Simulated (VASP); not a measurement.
# Dy3TaF2 (P6/mmm) in VASP: relaxation of cell and atoms with PBE

Aim: the relaxation of cell and atoms of Dy3TaF2 with PBE.

Program: VASP 6.6.1. These are calculated values, not measurements. Logs are shortened: lines on timing, memory, paths and dates and some standing lists are left out, and cuts for length are marked.

**1. The cell of the first run**

It takes space group P6/mmm (No. 191, hexagonal). The conventional cell has a = 6.727 Å, b = 6.727 Å, c = 2.959 Å, α = 90.00°, β = 90.00°, γ = 120.00°. Within 3.2 Å of Dy (site symmetry mmm) lie 4 F at 2.44 Å and 2 Dy at 2.96 Å. Within 3.9 Å of Ta (site symmetry 6/mmm) lie 2 Ta at 2.96 Å and 12 Dy at 3.67 Å and 6 F at 3.88 Å. Within 3.2 Å of F (site symmetry -6m2) lie 6 Dy at 2.44 Å and 2 F at 2.96 Å.

The cell was generated, and may not be a known phase.

**2. Relaxation of cell and atoms, PBE**

INCAR

```
ALGO = Normal
EDIFF = 1E-7
EDIFFG = -0.01
ENCUT = 600
GGA = PE
GGA_COMPAT = F
IBRION = 2
ISIF = 3
ISMEAR = 0
LASPH = T
LCHARG = F
LMAXMIX = 6
LREAL = F
LWAVE = F
NELM = 200
NELMIN = 4
NSW = 100
PREC = Accurate
SIGMA = 0.1
```

KPOINTS

```
k-points
0
Gamma
  6 6 12
```

POSCAR

```
Dy3TaF2
1.0
    6.7265858411      0.0000000000      0.0000000000
   -3.3632929205      5.8253942191      0.0000000000
    0.0000000000      0.0000000000      2.9586392585
Dy Ta F
3 1 2
Direct
    0.0000000000      0.5000000000      0.0000000000
    0.5000000000      0.0000000000      0.0000000000
    0.5000000000      0.5000000000      0.0000000000
    0.0000000000      0.0000000000      0.5000000000
    0.3333333333      0.6666666667      0.5000000000
    0.6666666667      0.3333333333      0.5000000000
```

Potentials or basis: VASP PAW PBE potentials, release 64 (Dy_3, Ta_pv, F), 4f in core.

On the command line:

```console
cat potpaw_PBE.64/Dy_3/POTCAR potpaw_PBE.64/Ta_pv/POTCAR potpaw_PBE.64/F/POTCAR > POTCAR
mpirun -np 1 vasp_std > vasp.out
```

OUTCAR:

```text
EDIFF = 1E-7
   EDIFFG = -0.01
   ENCUT = 600
   GGA = PE
   IBRION = 2
   ISIF = 3
   ISMEAR = 0
   LASPH = T
   LREAL = F
   NELM = 200
   NELMIN = 4
   NSW = 100
   PREC = Accurate

 ion  position               nearest neighbor table
   1  0.000  0.500  0.000-   5 2.44   6 2.44   5 2.44   6 2.44   2 3.36   2 3.36   3 3.36   3 3.36
                             4 3.67   4 3.67   4 3.67   4 3.67
   2  0.500  0.000  0.000-   5 2.44   6 2.44   5 2.44   6 2.44   3 3.36   3 3.36   1 3.36   1 3.36
                             4 3.67   4 3.67   4 3.67   4 3.67
   3  0.500  0.500  0.000-   5 2.44   6 2.44   5 2.44   6 2.44   2 3.36   2 3.36   1 3.36   1 3.36
                             4 3.67   4 3.67   4 3.67   4 3.67
   4  0.000  0.000  0.500-   1 3.67   1 3.67   1 3.67   1 3.67   3 3.67   3 3.67   3 3.67   3 3.67
                             2 3.67   2 3.67   2 3.67   2 3.67
   5  0.333  0.667  0.500-   2 2.44   2 2.44   1 2.44   1 2.44   3 2.44   3 2.44
   6  0.667  0.333  0.500-   2 2.44   2 2.44   1 2.44   1 2.44   3 2.44   3 2.44

  LATTYP: Found a hexagonal cell.
 ALAT       =     6.7265858411
 C/A-ratio  =     0.4398426376

  Lattice vectors:

 A1 = (   6.7265858411,   0.0000000000,   0.0000000000)
 A2 = (  -3.3632929205,   5.8253942191,   0.0000000000)
 A3 = (   0.0000000000,   0.0000000000,   2.9586392585)

Analysis of symmetry for initial positions (statically):
=====================================================================
 Subroutine PRICEL returns:
 Original cell was already a primitive cell.

 Routine SETGRP: Setting up the symmetry group for a
 hexagonal supercell.

 Subroutine GETGRP returns: Found 24 space group operations
 (whereof 24 operations were pure point group operations)
 out of a pool of 24 trial point group operations.

The static configuration has the point symmetry D_6h.

Analysis of symmetry for dynamics (positions and initial velocities):
=====================================================================
 Subroutine PRICEL returns:
 Original cell was already a primitive cell.

 Routine SETGRP: Setting up the symmetry group for a
 hexagonal supercell.

 Subroutine GETGRP returns: Found 24 space group operations
 (whereof 24 operations were pure point group operations)
 out of a pool of 24 trial point group operations.

The dynamic configuration has the point symmetry D_6h.

 Subroutine INISYM returns: Found 24 space group operations
 (whereof 24 operations are pure point group operations),
 and found     1 'primitive' translations

----------------------------------------------------------------------------------------

                                     Primitive cell

  volume of cell :     115.9343

  direct lattice vectors                    reciprocal lattice vectors
     6.726585841  0.000000000  0.000000000     0.148663828  0.085831101  0.000000000
    -3.363292921  5.825394219  0.000000000     0.000000000  0.171662202  0.000000000
     0.000000000  0.000000000  2.958639258     0.000000000  0.000000000  0.337993217

  length of vectors
     6.726585841  6.726585841  2.958639258     0.171662202  0.171662202  0.337993217

  position of ions in fractional coordinates (direct lattice)
     1.000000000  0.500000000  0.000000000
     0.500000000  0.000000000  0.000000000
     0.500000000  0.500000000  0.000000000
     0.000000000  0.000000000  0.500000000
     0.333333333  0.666666667  0.500000000
     0.666666667  0.333333333  0.500000000

  ion indices of the primitive-cell ions
   primitive index   ion index
                 1           1
                 2           2
                 3           3
                 4           4
                 5           5
                 6           6

----------------------------------------------------------------------------------------

 KPOINTS: k-points

Automatic generation of k-mesh.
 Grid dimensions read from file:
 generate k-points for:    6    6   12

 Generating k-lattice:

  Cartesian coordinates                     Fractional coordinates (reciprocal lattice)
     0.024777305  0.014305184  0.000000000     0.166666667 -0.000000000  0.000000000
     0.000000000  0.028610367  0.000000000     0.000000000  0.166666667  0.000000000
     0.000000000  0.000000000  0.028166101     0.000000000  0.000000000  0.083333333

  Length of vectors
     0.028610367  0.028610367  0.028166101

  Shift w.r.t. Gamma in fractional coordinates (k-lattice)
     0.000000000  0.000000000  0.000000000

 Subroutine IBZKPT returns following result:
 ===========================================

 Found     49 irreducible k-points:

 Following reciprocal coordinates:
            Coordinates               Weight
  0.000000  0.000000  0.000000      1.000000
  0.166667 -0.000000  0.000000      6.000000
  0.333333 -0.000000  0.000000      6.000000
  0.500000 -0.000000  0.000000      3.000000
  0.166667  0.166667  0.000000      6.000000
  0.333333  0.166667  0.000000     12.000000
[... 16 lines left out ...]
  0.166667 -0.000000  0.250000     12.000000
  0.333333 -0.000000  0.250000     12.000000
 [... further k-points ...]
   k-points           NKPTS =     49   k-points in BZ     NKDIM =     49   number of bands    NBANDS=     31
   number of dos      NEDOS =    301   number of ions     NIONS =      6
   total plane-waves  NPLWV =  69984
   dimension x,y,z NGX =    54 NGY =   54 NGZ =   24
   dimension x,y,z NGXF=   108 NGYF=  108 NGZF=   48
   ions per type =               3   1   2
   NGX,Y,Z   is equivalent  to a cutoff of  13.35, 13.35, 13.49 a.u.
   NGXF,Y,Z  is equivalent  to a cutoff of  26.69, 26.69, 26.97 a.u.
 SYSTEM =  unknown system
   PREC   = accura    normal or accurate (medium, high low for compatibility)
   ISTART =      0    job   : 0-new  1-cont  2-samecut
   ICHARG =      2    charge: 1-file 2-atom 10-const
   ISPIN  =      1    spin polarized calculation?
   LNONCOLLINEAR =      F non collinear calculations
   LSORBIT =      F    spin-orbit coupling
   LASPH  =      T    aspherical Exc in radial PAW
   ENCUT  =  600.0 eV  44.10 Ry    6.64 a.u.  13.43 13.43  5.91*2*pi/ulx,y,z
   NELM   =    200;   NELMIN=  4; NELMDL= -5     # of ELM steps
   EDIFF  = 0.1E-06   stopping-criterion for ELM
   LREAL  =      F    real-space projection
   EDIFFG = -.1E-01   stopping-criterion for IOM
   NSW    =    100    number of steps for IOM
   IBRION =      2    ionic relax: 0-MD 1-quasi-New 2-CG
   NFREE  =      1    steps in history (QN), initial steepest desc. (CG)
   ISIF   =      3    stress and relaxation
   ISYM   =      2    0-nonsym 1-usesym 2-fastsym
   POTIM  = 0.5000    time-step for ionic-motion
   TEBEG  =    0.0;   TEEND  =   0.0 temperature during run
   PSTRESS=    0.0 pullay stress
   NELECT =      52.0000    total number of electrons
   NUPDOWN=      -1.0000    fix difference up-down
   EMIN   =  10.00;   EMAX   =-10.00  energy-range for DOS
   EFERMI =   0.00;   METHOD = LEGACY
   ISMEAR =     0;   SIGMA  =   0.10  broadening in eV -4-tet -1-fermi 0-gaus
   EFERMI_NEDOS =   21; number of points for ismear=-14 and -15
   IALGO  =     38    algorithm
   IMIX   =      4    mixing-type and parameters
     AMIX     =   0.40;   BMIX     =  1.00
     AMIX_MAG =   1.60;   BMIX_MAG =  1.00
  volume/ion in A,a.u.               =      19.32       130.39
  Fermi-wavevector in a.u.,A,eV,Ry     =   1.253156  2.368122 21.366602  1.570401
  Thomas-Fermi vector in A             =   2.387023
   LORBIT       =      0    0 simple, 1 ext, 2 COOP (PROOUT), +10 PAW based schemes
   GGA     = PE    functional components
   LHFCALC =     F    Hartree Fock is set to
   AEXX    =    0.0000 exact exchange contribution
   IVDW    =     0    specifies the selected vdW correction
   LEPSILON=     F    determine dielectric tensor
   LRPA    =     F    only Hartree local field effects (RPA)
 conjugate gradient relaxation of ions
 non-spin polarized calculation
 Gauss-broadening in eV      SIGMA  =   0.10
  energy-cutoff  :      600.00
  volume of cell :      115.93
 maximum number of plane-waves:      3912
 NGX is ok and might be reduce to    54
   NGX = 27   NGY = 27   NGZ = 11

--------------------------------------- Ionic step        1  -------------------------------------------

 number of electron      52.0000001 magnetization

 Free energy of the ion-electron system (eV)
  ---------------------------------------------------
  ext. energy  EPLUGINS =         0.00000000
  ---------------------------------------------------
  free energy    TOTEN  =       -35.02263636 eV

  energy without entropy =      -34.99636985  energy(sigma->0) =      -35.00950310

------------------------ aborting loop because EDIFF is reached ----------------------------------------

  FORCE on cell =-STRESS in cart. coord.  units (eV):
  Direction    XX          YY          ZZ          XY          YZ          ZX
  --------------------------------------------------------------------------------------
  -------------------------------------------------------------------------------------
  Total        0.6620764      0.6620764     -0.8756782      0.0000000     -0.0000000      0.0000000
  in kB        9.1496953      9.1496953    -12.1016086      0.0000000     -0.0000000      0.0000000
  external PRESSURE =       2.0659273 kB  Pullay stress =       0.0000000 kB

 VOLUME and BASIS-vectors are now :
 -----------------------------------------------------------------------------
  energy-cutoff  :      600.00
  volume of cell :      115.93
      direct lattice vectors                 reciprocal lattice vectors
     6.726585841  0.000000000  0.000000000     0.148663828  0.085831101  0.000000000
    -3.363292921  5.825394219  0.000000000     0.000000000  0.171662202  0.000000000
     0.000000000  0.000000000  2.958639258     0.000000000  0.000000000  0.337993217
[... 41 lines left out ...]
 POSITION                                       TOTAL-FORCE (eV/Angst)
 -----------------------------------------------------------------------------------
      5.07180      2.92820      2.93781         0.000000     -0.000000      0.000000
      3.38120      0.00000      2.93781         0.000000     -0.000000      0.000000
      1.69060      2.92820      2.93781         0.000000     -0.000000      0.000000
      6.76239      0.00000      1.46890         0.000000      0.000000      0.000000
     -0.00000      3.90427      1.46890         0.000000     -0.000000      0.000000
      3.38120      1.95214      1.46890        -0.000000      0.000000      0.000000
 -----------------------------------------------------------------------------------
    total drift:                                0.000000      0.000000      0.000000

  FREE ENERGIE OF THE ION-ELECTRON SYSTEM (eV)
  ---------------------------------------------------
  free  energy   TOTEN  =       -35.0316169462 eV

  energy  without entropy=      -35.0063427366  energy(sigma->0) =      -35.01897984

--------------------------------------- Ionic step        3  -------------------------------------------

 number of electron      51.9999999 magnetization

 Free energy of the ion-electron system (eV)
  ---------------------------------------------------
  ext. energy  EPLUGINS =         0.00000000
  ---------------------------------------------------
  free energy    TOTEN  =       -35.03275394 eV

  energy without entropy =      -35.00780212  energy(sigma->0) =      -35.02027803

 E-fermi :   4.6457     XC(G=0): -10.8530

 val. band max:        4.6394910330   @ k =   0.3333  -0.0000   0.0000
 cond. band min:       4.6508708973   @ k =   0.3333   0.1667   0.0833
 fundamental gap:      0.0113798642
 Fermi energy:         4.6456542564

 k-point     1 :       0.0000    0.0000    0.0000
  band No.  band energies     occupation
      1     -29.7873      2.00000
      2     -29.7873      2.00000
      3     -29.5123      2.00000
      4     -23.7339      2.00000
      5     -22.9647      2.00000
      6     -19.4537      2.00000
[... 805 lines left out ...]
     30       6.1863      0.00000
     31       6.3577      0.00000

 [... further k-points ...]

------------------------ aborting loop because EDIFF is reached ----------------------------------------

  FORCE on cell =-STRESS in cart. coord.  units (eV):
  Direction    XX          YY          ZZ          XY          YZ          ZX
  --------------------------------------------------------------------------------------
  -------------------------------------------------------------------------------------
  Total        0.0143395      0.0143395     -0.0112113      0.0000000      0.0000000      0.0000000
  in kB        0.1971339      0.1971339     -0.1541289      0.0000000      0.0000000      0.0000000
  external PRESSURE =       0.0800463 kB  Pullay stress =       0.0000000 kB

 VOLUME and BASIS-vectors are now :
 -----------------------------------------------------------------------------
  energy-cutoff  :      600.00
  volume of cell :      116.54
      direct lattice vectors                 reciprocal lattice vectors
     6.779680495  0.000000000  0.000000000     0.147499576  0.085158920  0.000000000
    -3.389840247  5.871375538  0.000000000    -0.000000000  0.170317840  0.000000000
     0.000000000 -0.000000000  2.927751628     0.000000000 -0.000000000  0.341559028

 POSITION                                       TOTAL-FORCE (eV/Angst)
 -----------------------------------------------------------------------------------
     -1.69492      2.93569      0.00000        -0.000000      0.000000      0.000000
      3.38984      0.00000      0.00000        -0.000000      0.000000      0.000000
      1.69492      2.93569      0.00000        -0.000000     -0.000000      0.000000
     -0.00000     -0.00000      1.46388        -0.000000      0.000000      0.000000
     -0.00000      3.91425      1.46388         0.000000     -0.000000      0.000000
      3.38984      1.95713      1.46388        -0.000000      0.000000     -0.000000
 -----------------------------------------------------------------------------------
    total drift:                                0.000000      0.000000      0.000000

  FREE ENERGIE OF THE ION-ELECTRON SYSTEM (eV)
  ---------------------------------------------------
  free  energy   TOTEN  =       -35.0327539443 eV

  energy  without entropy=      -35.0078021223  energy(sigma->0) =      -35.02027803

 reached required accuracy - stopping structural energy minimisation
```

It took 8.1 min on 1 thread of Intel Xeon Platinum 8488C (Sapphire Rapids), shared host; peak memory 0.41 GiB.

What came out:

```yaml
Free_energy: -35.0328 eV
Relaxed_volume: 19.42 Å³/atom
Relaxed_cell: a = 6.780 Å, b = 6.780 Å, c = 2.928 Å, α = 90.00°, β = 90.00°, γ = 120.00°
Space_group_after_relaxing_to_0.1_Å: P6/mmm (No. 191)
Energy_gained_by_relaxing: 1.7 meV/atom
Ionic_steps: 3
Pressure_after_relaxing: 0.0 GPa
Band_gap_on_the_k_mesh: zero (bands 26 and 27 overlap by 1.71 eV)
```

Step by step:
| step | energy change (eV) | largest force (eV/Å) | pressure (GPa) | volume (Å³) |
| --- | --- | --- | --- | --- |
| 1 | 0.0000 | 0.0000 | 0.21 | 115.93 |
| 2 | -0.0090 | 0.0000 | 0.05 | 116.35 |
| 3 | -0.0101 | 0.0000 | 0.01 | 116.54 |

Final structure:
```xyz
6
Lattice="6.7797 0.0000 0.0000 -3.3898 5.8714 0.0000 0.0000 0.0000 2.9278" Properties=species:S:1:pos:R:3 pbc="T T T"
Dy   -1.6949    2.9357    0.0000
Dy    3.3898    0.0000    0.0000
Dy    1.6949    2.9357    0.0000
Ta    0.0000    0.0000    1.4639
F     0.0000    3.9142    1.4639
F     3.3898    1.9571    1.4639
```

Levels at points of the mesh, in eV from the Fermi level:
| k point | band 23 | band 24 | band 25 | band 26 | band 27 | band 28 |
| --- | --- | --- | --- | --- | --- | --- |
| (0.00, 0.00, 0.00) | -1.55 | -1.55 | -1.25 | -0.76 | -0.76 | 0.61 |
| (0.50, 0.00, 0.00) | -1.61 | -1.19 | -0.89 | -0.65 | -0.45 | -0.41 |
| (0.00, 0.00, 0.50) | -0.87 | -0.87 | -0.66 | -0.30 | 0.21 | 0.21 |
| (0.50, 0.00, 0.50) | -1.26 | -0.38 | -0.37 | 0.60 | 0.62 | 0.98 |

Caveat: spin-orbit coupling is left out, which moves the levels of the heavy elements; the 4f electrons are frozen in the core, so they carry no moment and show no levels; the run has no spin polarisation. With open d or f shells a metallic result of PBE can be an artefact of self-interaction; +U or a hybrid may open a gap.
